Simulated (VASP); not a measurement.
# ZrH2 (F-43m) in VASP: a series of runs

ZrH2 is run at these levels: PBE; tasks: single point.

Program: VASP 6.6.1. These are calculated values, not measurements. Logs are shortened: lines on timing, memory, paths and dates and some standing lists are left out, and cuts for length are marked.

## Step 1: The cell of the first run

It takes space group F-43m (No. 216, cubic). Conventional cell: a = 6.414 Å, b = 6.414 Å, c = 6.414 Å, α = 90.00°, β = 90.00°, γ = 90.00°. Zr (site symmetry -43m) has 12 H at 2.62 Å and 6 Zr at 3.21 Å within 3.5 Å. Within 2.5 Å of Zr (site symmetry -43m) lie 4 H at 1.85 Å. H (site symmetry 3m) has 3 H at 1.52 Å and 1 Zr at 1.85 Å within 2.0 Å.

The cell was generated, and may not be a known phase.

## Step 2: Single point, PBE, collinear spin

The input, INCAR:

```
PREC     = Accurate       # precision mode
ENCUT    = 500            # plane-wave cutoff, eV
EDIFF    = 1E-6           # SCF threshold, eV
ISMEAR   = 0              # smearing method
SIGMA    = 0.1            # smearing width, eV
LREAL    = False          # projectors in reciprocal space
LASPH    = True           # aspherical terms in the spheres
NELM     = 200            # most SCF steps
ALGO     = Normal         # electronic algorithm
ISIF     = 2              # what is computed and relaxed
LWAVE    = False          # write WAVECAR
LCHARG   = False          # write CHGCAR
ISPIN    = 2              # spin polarisation
MAGMOM   = 1 1 0 0 0 0    # initial moments
LORBIT   = 11             # projections on sites
LMAXMIX  = 4              # l up to which the mixer works
GGA      = PE             # functional
NBANDS   = 27             # bands
GGA_COMPAT= False
```

The input, KPOINTS:

```
regular mesh
0
Gamma
  6 6 6
```

The input, POSCAR:

```
ZrH2
1.0
    0.0000000000      3.2072259212      3.2072259212
    3.2072259212      0.0000000000      3.2072259212
    3.2072259212      3.2072259212      0.0000000000
Zr H
2 4
Direct
    0.5000000000      0.5000000000      0.5000000000
    0.0000000000      0.0000000000      0.0000000000
    0.1664637120      0.5006088639      0.1664637120
    0.1664637120      0.1664637120      0.1664637120
    0.5006088639      0.1664637120      0.1664637120
    0.1664637120      0.1664637120      0.5006088639
```

Potentials or basis: VASP PAW PBE potentials, release 64 (Zr_sv, H).

Started as:

```
cat potpaw_PBE.64/Zr_sv/POTCAR potpaw_PBE.64/H/POTCAR > POTCAR
mpirun -np 1 vasp_std > vasp.out
```

OUTCAR:

```text
PREC = Accurate
   ENCUT = 500
   EDIFF = 1E-6
   ISMEAR = 0
   LREAL = False
   LASPH = True
   NELM = 200
   ISIF = 2
   ISPIN = 2
   LORBIT = 11
   GGA = PE

 ion  position               nearest neighbor table
   1  0.500  0.500  0.500-   2 3.21   2 3.21   2 3.21   2 3.21   2 3.21   2 3.21
   2  0.000  0.000  0.000-   4 1.85   3 1.85   5 1.85   6 1.85   1 3.21   1 3.21   1 3.21   1 3.21
                             1 3.21   1 3.21
   3  0.166  0.501  0.166-   2 1.85
   4  0.166  0.166  0.166-   2 1.85
   5  0.501  0.166  0.166-   2 1.85
   6  0.166  0.166  0.501-   2 1.85

  LATTYP: Found a face centered cubic cell.
 ALAT       =     6.4144518424

  Lattice vectors:

 A1 = (   0.0000000000,   3.2072259212,   3.2072259212)
 A2 = (   3.2072259212,   0.0000000000,   3.2072259212)
 A3 = (   3.2072259212,   3.2072259212,   0.0000000000)

Analysis of symmetry for initial positions (statically):
=====================================================================
 Subroutine PRICEL returns:
 Original cell was already a primitive cell.

 Routine SETGRP: Setting up the symmetry group for a
 face centered cubic supercell.

 Subroutine GETGRP returns: Found 24 space group operations
 (whereof 24 operations were pure point group operations)
 out of a pool of 48 trial point group operations.

The static configuration has the point symmetry T_d .

Analysis of symmetry for dynamics (positions and initial velocities):
=====================================================================
 Subroutine PRICEL returns:
 Original cell was already a primitive cell.

 Routine SETGRP: Setting up the symmetry group for a
 face centered cubic supercell.

 Subroutine GETGRP returns: Found 24 space group operations
 (whereof 24 operations were pure point group operations)
 out of a pool of 48 trial point group operations.

The dynamic configuration has the point symmetry T_d .

Analysis of structural, dynamic, and magnetic symmetry:
=====================================================================
 Subroutine PRICEL returns:
 Original cell was already a primitive cell.

 Routine SETGRP: Setting up the symmetry group for a
 face centered cubic supercell.

 Subroutine GETGRP returns: Found 24 space group operations
 (whereof 24 operations were pure point group operations)
 out of a pool of 48 trial point group operations.

The overall configuration has the point symmetry T_d .

 Subroutine INISYM returns: Found 24 space group operations
 (whereof 24 operations are pure point group operations),
 and found     1 'primitive' translations

----------------------------------------------------------------------------------------

                                     Primitive cell

  volume of cell :      65.9810

  direct lattice vectors                    reciprocal lattice vectors
     0.000000000  3.207225921  3.207225921    -0.155897967  0.155897967  0.155897967
     3.207225921  0.000000000  3.207225921     0.155897967 -0.155897967  0.155897967
     3.207225921  3.207225921  0.000000000     0.155897967  0.155897967 -0.155897967

  length of vectors
     4.535702395  4.535702395  4.535702395     0.270023199  0.270023199  0.270023199

  position of ions in fractional coordinates (direct lattice)
     0.500000000  0.500000000  0.500000000
     0.000000000  0.000000000  0.000000000
     0.166463712  0.500608864  0.166463712
     0.166463712  0.166463712  0.166463712
     0.500608864  0.166463712  0.166463712
     0.166463712  0.166463712  0.500608864

  ion indices of the primitive-cell ions
   primitive index   ion index
                 1           1
                 2           2
                 3           3
                 4           4
                 5           5
                 6           6

----------------------------------------------------------------------------------------

 KPOINTS: regular mesh

[... 26 lines left out ...]
  0.333333  0.000000  0.000000      8.000000
  0.500000  0.000000  0.000000      4.000000
  0.166667  0.166667  0.000000      6.000000
  0.333333  0.166667  0.000000     24.000000
[... 8 lines left out ...]
 -0.333333  0.333333  0.166667     24.000000
 -0.333333  0.500000  0.166667     12.000000
   k-points           NKPTS =     16   k-points in BZ     NKDIM =     16   number of bands    NBANDS=     27
   number of dos      NEDOS =    301   number of ions     NIONS =      6
   total plane-waves  NPLWV =  46656
   dimension x,y,z NGX =    36 NGY =   36 NGZ =   36
   dimension x,y,z NGXF=    72 NGYF=   72 NGZF=   72
   ions per type =               2   4
   NGX,Y,Z   is equivalent  to a cutoff of  13.19, 13.19, 13.19 a.u.
   NGXF,Y,Z  is equivalent  to a cutoff of  26.39, 26.39, 26.39 a.u.
 SYSTEM =  unknown system
   PREC   = accura    normal or accurate (medium, high low for compatibility)
   ISTART =      0    job   : 0-new  1-cont  2-samecut
   ICHARG =      2    charge: 1-file 2-atom 10-const
   ISPIN  =      2    spin polarized calculation?
   LNONCOLLINEAR =      F non collinear calculations
   LSORBIT =      F    spin-orbit coupling
   LASPH  =      T    aspherical Exc in radial PAW
   ENCUT  =  500.0 eV  36.75 Ry    6.06 a.u.   8.27  8.27  8.27*2*pi/ulx,y,z
   NELM   =    200;   NELMIN=  2; NELMDL= -5     # of ELM steps
   EDIFF  = 0.1E-05   stopping-criterion for ELM
   LREAL  =      F    real-space projection
   EDIFFG = 0.1E-04   stopping-criterion for IOM
   NSW    =      0    number of steps for IOM
   IBRION =     -1    ionic relax: 0-MD 1-quasi-New 2-CG
   NFREE  =      0    steps in history (QN), initial steepest desc. (CG)
   ISIF   =      2    stress and relaxation
   ISYM   =      2    0-nonsym 1-usesym 2-fastsym
   POTIM  = 0.5000    time-step for ionic-motion
   TEBEG  =    0.0;   TEEND  =   0.0 temperature during run
   PSTRESS=    0.0 pullay stress
   NELECT =      28.0000    total number of electrons
   NUPDOWN=      -1.0000    fix difference up-down
   EMIN   =  10.00;   EMAX   =-10.00  energy-range for DOS
   EFERMI =   0.00;   METHOD = LEGACY
   ISMEAR =     0;   SIGMA  =   0.10  broadening in eV -4-tet -1-fermi 0-gaus
   EFERMI_NEDOS =   21; number of points for ismear=-14 and -15
   IALGO  =     38    algorithm
   IMIX   =      4    mixing-type and parameters
     AMIX     =   0.40;   BMIX     =  1.00
     AMIX_MAG =   1.60;   BMIX_MAG =  1.00
  volume/ion in A,a.u.               =      11.00        74.21
  Fermi-wavevector in a.u.,A,eV,Ry     =   1.230235  2.324806 20.592109  1.513477
  Thomas-Fermi vector in A             =   2.365091
   LORBIT       =     11    0 simple, 1 ext, 2 COOP (PROOUT), +10 PAW based schemes
   GGA     = PE    functional components
   LHFCALC =     F    Hartree Fock is set to
   AEXX    =    0.0000 exact exchange contribution
   IVDW    =     0    specifies the selected vdW correction
   LEPSILON=     F    determine dielectric tensor
   LRPA    =     F    only Hartree local field effects (RPA)
 spin polarized calculation
 Gauss-broadening in eV      SIGMA  =   0.10
  energy-cutoff  :      500.00
  volume of cell :       65.98
 maximum number of plane-waves:      1694
 NGX is ok and might be reduce to    36
   NGX = 17   NGY = 17   NGZ = 17

 number of electron      28.0000001 magnetization      -0.0030889

 number of electron      28.0000001 magnetization       0.0005562

 Free energy of the ion-electron system (eV)
  ---------------------------------------------------
  ext. energy  EPLUGINS =         0.00000000
  ---------------------------------------------------
  free energy    TOTEN  =       -27.79390935 eV

  energy without entropy =      -27.78298125  energy(sigma->0) =      -27.78844530

 E-fermi :   6.2980     XC(G=0): -10.3148

 val. band max:        6.2713023348   @ k =   0.5000   0.1667   0.0000
 cond. band min:       6.3580194780   @ k =   0.3333   0.3333   0.0000
 fundamental gap:      0.0867171432
 Fermi energy:         6.2980259215

 spin component 1

 k-point     1 :       0.0000    0.0000    0.0000
  band No.  band energies     occupation
      1     -43.2851      1.00000
      2     -41.7681      1.00000
      3     -21.2850      1.00000
      4     -21.2850      1.00000
      5     -21.2850      1.00000
      6     -19.9148      1.00000
[... 453 lines left out ...]
     25      16.0563      0.00000
     26      16.1237      0.00000
 Fermi energy:         6.2980259215

 spin component 2

 k-point     1 :       0.0000    0.0000    0.0000
  band No.  band energies     occupation
      1     -43.2849      1.00000
      2     -41.7678      1.00000
      3     -21.2848      1.00000
      4     -21.2848      1.00000
      5     -21.2848      1.00000
      6     -19.9147      1.00000
[... 453 lines left out ...]
     25      16.0564      0.00000
     26      16.1237      0.00000
 [bands above 26 left out]

------------------------ aborting loop because EDIFF is reached ----------------------------------------

  FORCE on cell =-STRESS in cart. coord.  units (eV):
  Direction    XX          YY          ZZ          XY          YZ          ZX
  --------------------------------------------------------------------------------------
  -------------------------------------------------------------------------------------
  Total        0.0825079      0.0825079      0.0825079      0.0000000     -0.0000000     -0.0000000
  in kB        2.0034902      2.0034902      2.0034902      0.0000000     -0.0000000     -0.0000000
  external PRESSURE =       2.0034902 kB  Pullay stress =       0.0000000 kB

 VOLUME and BASIS-vectors are now :
 -----------------------------------------------------------------------------
  energy-cutoff  :      500.00
  volume of cell :       65.98
      direct lattice vectors                 reciprocal lattice vectors
     0.000000000  3.207225921  3.207225921    -0.155897967  0.155897967  0.155897967
     3.207225921  0.000000000  3.207225921     0.155897967 -0.155897967  0.155897967
     3.207225921  3.207225921  0.000000000     0.155897967  0.155897967 -0.155897967

 POSITION                                       TOTAL-FORCE (eV/Angst)
 -----------------------------------------------------------------------------------
      3.20723      3.20723      3.20723         0.000000      0.000000      0.000000
      0.00000      0.00000      0.00000         0.000000      0.000000      0.000000
      2.13945      1.06777      2.13945        -0.005210      0.005210     -0.005210
      1.06777      1.06777      1.06777         0.005210      0.005210      0.005210
      1.06777      2.13945      2.13945         0.005210     -0.005210     -0.005210
      2.13945      2.13945      1.06777        -0.005210     -0.005210      0.005210
 -----------------------------------------------------------------------------------
    total drift:                                0.000000      0.000000      0.000000

  FREE ENERGIE OF THE ION-ELECTRON SYSTEM (eV)
  ---------------------------------------------------
  free  energy   TOTEN  =       -27.7939093450 eV

  energy  without entropy=      -27.7829812470  energy(sigma->0) =      -27.78844530

 total charge

# of ion       s       p       d       tot
------------------------------------------
    1        2.150   5.929   1.561   9.640
    2        2.215   5.992   1.848  10.055
    3        0.512   0.022   0.000   0.533
    4        0.512   0.022   0.000   0.533
    5        0.512   0.022   0.000   0.533
    6        0.512   0.022   0.000   0.533
--------------------------------------------------
tot          6.411  12.007   3.409  21.827

 magnetization (x)

# of ion       s       p       d       tot
------------------------------------------
    1        0.000   0.000   0.000   0.000
    2        0.000   0.000   0.000   0.000
    3       -0.000   0.000   0.000  -0.000
    4       -0.000   0.000   0.000  -0.000
    5       -0.000   0.000   0.000  -0.000
    6       -0.000   0.000   0.000  -0.000
--------------------------------------------------
tot         -0.000   0.000   0.000   0.000
```

Run time: 62 s. Hardware: 1 thread of Intel Xeon 8481C, shared host; peak memory 0.25 GiB.

What came out:

| Property | Result |
| --- | --- |
| Free energy | -27.7939 eV |
| Pressure | 0.2 GPa |
| Largest force | 0.009 eV/Å |
| Band gap on the k mesh | zero (filled and empty bands overlap) |
| Net moment | 0.00 μB per cell |
| Valence electrons inside the program's atomic spheres | Zr 9.64, 10.05; H 0.53 |

Forces on the atoms (eV/Å):
```
Zr   0.000  0.000  0.000
Zr   0.000  0.000  0.000
H   -0.005  0.005 -0.005
H    0.005  0.005  0.005
H    0.005 -0.005 -0.005
H   -0.005 -0.005  0.005
```

## Step 3: Single point, PBE

This run uses another cell than the first one, of 10.28 Å³/atom.

The input, INCAR:

```
PREC     = Accurate       # precision mode
ENCUT    = 500            # plane-wave cutoff, eV
EDIFF    = 1E-6           # SCF threshold, eV
ISMEAR   = 0              # smearing method
SIGMA    = 0.1            # smearing width, eV
LREAL    = False          # projectors in reciprocal space
LASPH    = True           # aspherical terms in the spheres
NELM     = 120            # most SCF steps
ALGO     = Normal         # electronic algorithm
ISIF     = 2              # what is computed and relaxed
LWAVE    = False          # write WAVECAR
LCHARG   = False          # write CHGCAR
GGA      = PE             # functional
NBANDS   = 23             # bands
GGA_COMPAT= False
```

KPOINTS is that of step 2.

The input, POSCAR:

```
ZrH2
1.0
    0.0000000000      3.1360565200      3.1360565200
    3.1360565200      0.0000000000      3.1360565200
    3.1360565200      3.1360565200      0.0000000000
Zr H
2 4
Direct
    0.5000000000      0.5000000000      0.5000000000
    0.0000000000      0.0000000000      0.0000000000
    0.8636095000      0.8636095000      0.8636095000
    0.8636095000      0.8636095000      0.4091714900
    0.8636095000      0.4091714900      0.8636095000
    0.4091714900      0.8636095000      0.8636095000
```

Potentials or basis: VASP PAW PBE potentials, release 64 (Zr_sv, H).

Started as:

```
cat potpaw_PBE.64/Zr_sv/POTCAR potpaw_PBE.64/H/POTCAR > POTCAR
mpirun -np 1 vasp_std > vasp.out
```

Run time: 19 s. Hardware: 1 thread of Intel Xeon 8481C, shared host; peak memory 0.18 GiB.

The run converged. Its results:

```yaml
Free_energy: -23.0465 eV
Pressure: 33.8 GPa
Largest_force: 7.720 eV/Å
Band_gap_on_the_k_mesh: zero (bands 14 and 15 overlap by 0.94 eV)
```

Forces on the atoms (eV/Å):
```
Zr   0.000  0.000  0.000
Zr   0.000  0.000  0.000
H   -4.457 -4.457 -4.457
H    4.457  4.457 -4.457
H    4.457 -4.457  4.457
H   -4.457  4.457  4.457
```

Levels at points of the mesh, in eV from the Fermi level:
| k point | band 12 | band 13 | band 14 | band 15 | band 16 | band 17 |
| --- | --- | --- | --- | --- | --- | --- |
| (0.00, 0.00, 0.00) | -3.82 | -1.40 | -1.40 | 2.43 | 2.43 | 2.43 |
| (0.50, 0.00, 0.00) | -2.96 | -0.54 | 0.27 | 0.27 | 1.39 | 1.39 |
| (0.50, 0.50, 0.00) | -2.31 | -1.04 | -0.74 | -0.67 | 1.80 | 1.80 |

Caveat: the cell stands under pressure; forces of over 1 eV/Å act on the atoms, so gaps and moduli don't describe the material at rest.

The gap in the log of VASP goes by the Fermi energy; the results here count the filled bands.